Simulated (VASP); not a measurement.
# MoSe2 in VASP: further runs, part 2 of 2

VASP 6.6.1. Earlier steps stand in the parts before.

### 5 Single point, PBE+D3(BJ)

This run uses another cell than the first one.

INCAR

```
  PREC = Accurate
  ENCUT = 400
  EDIFF = 1E-6
  ISMEAR = 0
  SIGMA = 0.02
  LREAL = False
  LASPH = True
  NELM = 120
  ALGO = Normal
  ISIF = 2
  LWAVE = False
  LCHARG = False
  LDIPOL = True
  IDIPOL = 3
  DIPOL = 0.5 0.5 0.500
  GGA = PE
  IVDW = 12
  NBANDS = 20
  GGA_COMPAT = False
  NELMDL = -8
```

KPOINTS

```
regular mesh
0
Gamma
  9 9 1
```

POSCAR

```
MoSe2
1.0
    3.4130000000      0.0000000000      0.0000000000
   -1.7065000000      2.9557447031      0.0000000000
    0.0000000000      0.0000000000     32.6832869434
Se Mo
2 1
Direct
    0.3333333333      0.6666666667      0.4496264475
    0.3333333333      0.6666666667      0.5503507108
    0.0000000000      0.0000000000      0.4999876645
```

Potentials or basis: VASP PAW PBE potentials, release 64 (Se, Mo_sv).

The run is started by

```sh
$ cat potpaw_PBE.64/Se/POTCAR potpaw_PBE.64/Mo_sv/POTCAR > POTCAR
$ mpirun -np 1 vasp_std > vasp.out
```

OUTCAR:

```text
PREC = Accurate
   ENCUT = 400
   EDIFF = 1E-6
   ISMEAR = 0
   LREAL = False
   LASPH = True
   NELM = 120
   ISIF = 2
   GGA = PE
   IVDW = 12
   NELMDL = -8
 IVDW          = 12

 ion  position               nearest neighbor table
   1  0.333  0.667  0.450-   3 2.57   3 2.57   3 2.57
   2  0.333  0.667  0.550-   3 2.57   3 2.57   3 2.57
   3  0.000  0.000  0.500-   1 2.57   1 2.57   1 2.57   2 2.57   2 2.57   2 2.57

  LATTYP: Found a hexagonal cell.
 ALAT       =     3.4130000000
 C/A-ratio  =     9.5761168894

  Lattice vectors:

 A1 = (   3.4130000000,   0.0000000000,   0.0000000000)
 A2 = (  -1.7065000000,   2.9557447031,   0.0000000000)
 A3 = (   0.0000000000,   0.0000000000,  32.6832869434)

Analysis of symmetry for initial positions (statically):
=====================================================================
 Subroutine PRICEL returns:
 Original cell was already a primitive cell.

 Routine SETGRP: Setting up the symmetry group for a
 hexagonal supercell.

 Subroutine GETGRP returns: Found 12 space group operations
 (whereof  6 operations were pure point group operations)
 out of a pool of 24 trial point group operations.

The static configuration has the point symmetry C_3v.
 The point group associated with its full space group is D_3h.

Analysis of symmetry for dynamics (positions and initial velocities):
=====================================================================
 Subroutine PRICEL returns:
 Original cell was already a primitive cell.

 Routine SETGRP: Setting up the symmetry group for a
 hexagonal supercell.

 Subroutine GETGRP returns: Found 12 space group operations
 (whereof  6 operations were pure point group operations)
 out of a pool of 24 trial point group operations.

The dynamic configuration has the point symmetry C_3v.
 The point group associated with its full space group is D_3h.

 Subroutine INISYM returns: Found 12 space group operations
 (whereof  6 operations are pure point group operations),
 and found     1 'primitive' translations

----------------------------------------------------------------------------------------

                                     Primitive cell

  volume of cell :     329.7076

  direct lattice vectors                    reciprocal lattice vectors
     3.413000000  0.000000000  0.000000000     0.292997363  0.169162106  0.000000000
    -1.706500000  2.955744703  0.000000000     0.000000000  0.338324213  0.000000000
     0.000000000  0.000000000 32.683286943     0.000000000  0.000000000  0.030596678

  length of vectors
     3.413000000  3.413000000 32.683286943     0.338324213  0.338324213  0.030596678

  position of ions in fractional coordinates (direct lattice)
     0.333333333  0.666666667  0.449626448
     0.333333333  0.666666667  0.550350711
     0.000000000  0.000000000  0.499987664

  ion indices of the primitive-cell ions
   primitive index   ion index
                 1           1
                 2           2
                 3           3

----------------------------------------------------------------------------------------

 KPOINTS: regular mesh

[... 29 lines left out ...]
  0.111111  0.111111  0.000000      6.000000
  0.222222  0.111111  0.000000     12.000000
  0.333333  0.111111  0.000000     12.000000
  0.444444  0.111111  0.000000      6.000000
  0.222222  0.222222  0.000000      6.000000
  0.333333  0.222222  0.000000     12.000000
  0.333333  0.333333  0.000000      2.000000
   k-points           NKPTS =     12   k-points in BZ     NKDIM =     12   number of bands    NBANDS=     20
   number of dos      NEDOS =    301   number of ions     NIONS =      3
   total plane-waves  NPLWV = 124416
   dimension x,y,z NGX =    24 NGY =   24 NGZ =  216
   dimension x,y,z NGXF=    48 NGYF=   48 NGZF=  432
   ions per type =               2   1
   NGX,Y,Z   is equivalent  to a cutoff of  11.69, 11.69, 10.99 a.u.
   NGXF,Y,Z  is equivalent  to a cutoff of  23.38, 23.38, 21.97 a.u.
 SYSTEM =  unknown system
   PREC   = accura    normal or accurate (medium, high low for compatibility)
   ISTART =      0    job   : 0-new  1-cont  2-samecut
   ICHARG =      2    charge: 1-file 2-atom 10-const
   ISPIN  =      1    spin polarized calculation?
   LNONCOLLINEAR =      F non collinear calculations
   LSORBIT =      F    spin-orbit coupling
   LASPH  =      T    aspherical Exc in radial PAW
   ENCUT  =  400.0 eV  29.40 Ry    5.42 a.u.   5.57  5.57 53.30*2*pi/ulx,y,z
   NELM   =    120;   NELMIN=  2; NELMDL= -8     # of ELM steps
   EDIFF  = 0.1E-05   stopping-criterion for ELM
   LREAL  =      F    real-space projection
   EDIFFG = 0.1E-04   stopping-criterion for IOM
   NSW    =      0    number of steps for IOM
   IBRION =     -1    ionic relax: 0-MD 1-quasi-New 2-CG
   NFREE  =      0    steps in history (QN), initial steepest desc. (CG)
   ISIF   =      2    stress and relaxation
   ISYM   =      2    0-nonsym 1-usesym 2-fastsym
   POTIM  = 0.5000    time-step for ionic-motion
   TEBEG  =    0.0;   TEEND  =   0.0 temperature during run
   PSTRESS=    0.0 pullay stress
   NELECT =      26.0000    total number of electrons
   NUPDOWN=      -1.0000    fix difference up-down
   EMIN   =  10.00;   EMAX   =-10.00  energy-range for DOS
   EFERMI =   0.00;   METHOD = LEGACY
   ISMEAR =     0;   SIGMA  =   0.02  broadening in eV -4-tet -1-fermi 0-gaus
   EFERMI_NEDOS =   21; number of points for ismear=-14 and -15
   IALGO  =     38    algorithm
   IMIX   =      4    mixing-type and parameters
     AMIX     =   0.40;   BMIX     =  1.00
     AMIX_MAG =   1.60;   BMIX_MAG =  1.00
  volume/ion in A,a.u.               =     109.90       741.66
  Fermi-wavevector in a.u.,A,eV,Ry     =   0.702031  1.326646  6.705598  0.492848
  Thomas-Fermi vector in A             =   1.786619
   LORBIT       =      0    0 simple, 1 ext, 2 COOP (PROOUT), +10 PAW based schemes
   GGA     = PE    functional components
   LHFCALC =     F    Hartree Fock is set to
   AEXX    =    0.0000 exact exchange contribution
   IVDW    =    12    specifies the selected vdW correction
   LEPSILON=     F    determine dielectric tensor
   LRPA    =     F    only Hartree local field effects (RPA)
 non-spin polarized calculation
 Gauss-broadening in eV      SIGMA  =   0.02
  energy-cutoff  :      400.00
  volume of cell :      329.71
 maximum number of plane-waves:      6071
 NGX is ok and might be reduce to    24
   NGX = 11   NGY = 11   NGZ =107

 dipolmoment           0.000000      0.000000      0.000000 electrons x Angstroem

 number of electron      26.0000000 magnetization

 dipolmoment           0.000000      0.000000     -0.000423 electrons x Angstroem

 Free energy of the ion-electron system (eV)
  ---------------------------------------------------
  ext. energy  EPLUGINS =         0.00000000
  ---------------------------------------------------
  free energy    TOTEN  =       -19.92987373 eV

  energy without entropy =      -19.92987373  energy(sigma->0) =      -19.92987373

 E-fermi :  -3.1751     XC(G=0):  -2.3737

 val. band max:       -3.3128265283   @ k =   0.0000   0.0000   0.0000
 cond. band min:      -2.1384046254   @ k =   0.3333   0.3333   0.0000
 fundamental gap:      1.1744219029
 Fermi energy:        -3.1750844286

 k-point     1 :       0.0000    0.0000    0.0000
  band No.  band energies     occupation
      1     -64.2192      2.00000
      2     -38.3107      2.00000
      3     -38.2328      2.00000
      4     -38.2328      2.00000
      5     -17.2122      2.00000
      6     -16.1967      2.00000
[... 265 lines left out ...]
     19       3.5010      0.00000
     20       5.5521      0.00000

------------------------ aborting loop because EDIFF is reached ----------------------------------------

 vacuum level on the upper side and lower side of the slab       (xc-potential included)        -0.085        -0.077

 Edisp (eV)   -0.96797

 E8    (eV) :    -0.4457

  FORCE on cell =-STRESS in cart. coord.  units (eV):
  Direction    XX          YY          ZZ          XY          YZ          ZX
  --------------------------------------------------------------------------------------
  -------------------------------------------------------------------------------------
  Total      -3.28895    -3.28895    -0.76924     0.00000     0.00000     0.00000
  in kB     -15.98228   -15.98228    -3.73804     0.00000     0.00000     0.00000
  external pressure =      -11.90 kB  Pullay stress =        0.00 kB

 VOLUME and BASIS-vectors are now :
 -----------------------------------------------------------------------------
  energy-cutoff  :      400.00
  volume of cell :      329.71
      direct lattice vectors                 reciprocal lattice vectors
     3.413000000  0.000000000  0.000000000     0.292997363  0.169162106  0.000000000
    -1.706500000  2.955744703  0.000000000     0.000000000  0.338324213  0.000000000
     0.000000000  0.000000000 32.683286943     0.000000000  0.000000000  0.030596678

 POSITION                                       TOTAL-FORCE (eV/Angst)
 -----------------------------------------------------------------------------------
     -0.00000      1.97050     14.69527         0.000000     -0.000000      0.197487
     -0.00000      1.97050     17.98727        -0.000000      0.000000     -0.197487
      0.00000      0.00000     16.34124        -0.000000     -0.000000      0.000000
 -----------------------------------------------------------------------------------
    total drift:                                0.000000     -0.000000     -0.046731

  FREE ENERGIE OF THE ION-ELECTRON SYSTEM (eV)
  ---------------------------------------------------
  free  energy   TOTEN  =       -20.8978441745 eV

  energy  without entropy=      -20.8978441745  energy(sigma->0) =      -20.89784417

 vacuum level on the upper side and lower side of the slab         2.091         2.099
```

OSZICAR:

```text
N       E                     dE             d eps       ncg     rms          rms(c)
DAV:   1     0.125776991344E+03    0.12578E+03   -0.11098E+04   672   0.760E+02
DAV:   2    -0.926121868090E+01   -0.13504E+03   -0.13167E+03   676   0.177E+02
DAV:   3    -0.209327889007E+02   -0.11672E+02   -0.11602E+02   680   0.476E+01
[... 17 lines left out ...]
DAV:  21    -0.199298559375E+02   -0.20992E-04   -0.68938E-07   500   0.241E-03    0.118E-03
DAV:  22    -0.199298684694E+02   -0.12532E-04   -0.41241E-07   448   0.223E-03    0.490E-04
DAV:  23    -0.199298721816E+02   -0.37122E-05   -0.96863E-08   408   0.773E-04    0.383E-04
DAV:  24    -0.199298733606E+02   -0.11790E-05   -0.23700E-08   344   0.574E-04    0.496E-05
DAV:  25    -0.199298737303E+02   -0.36965E-06   -0.57684E-09   332   0.238E-04
   1 F= -.20897844E+02 E0= -.20897844E+02  d E =-.350284E-24
```

Run time: 65 s. Hardware: 1 thread of Intel Xeon Platinum 8559C (Emerald Rapids), shared host; peak memory 0.36 GiB.

Results:

- Free energy: -20.8978 eV
- Largest force: 0.197 eV/Å
- Band gap on the k mesh: 1.17 eV (least direct gap 1.21 eV)
- Dispersion energy per atom: -0.323 eV

Forces on the atoms (eV/Å):
```
Se   0.000  0.000  0.197
Se   0.000  0.000 -0.197
Mo   0.000  0.000  0.000
```

### 6 The runs side by side

| cell | gap on the mesh (eV) | largest force (eV/Å) |
| --- | --- | --- |
| a = 3.370, b = 3.370, c = 32.683 Å, angles 90.0, 90.0, 120.0°, 3 atoms, atomic positions A | 1.33 | 0.43 |
| a = 3.370, b = 3.370, c = 32.683 Å, angles 90.0, 90.0, 120.0°, 3 atoms, atomic positions B | 1.39 | 1.24 |
| a = 3.413, b = 3.413, c = 32.683 Å, angles 90.0, 90.0, 120.0°, 3 atoms, atomic positions C | 0.86 | 0.78 |
| a = 3.413, b = 3.413, c = 32.683 Å, angles 90.0, 90.0, 120.0°, 3 atoms, atomic positions D | 1.17 | 0.20 |

Alike in all rows: task single point; level PBE+D3(BJ); potentials or basis VASP PAW PBE potentials, release 64 (Se, Mo_sv); no spin polarisation; k mesh 9 × 9 × 1; cutoff (eV) 400; smearing gaussian 0.02 eV.

Total energies depend on the potentials used, so only differences within one code and one set of settings carry meaning.
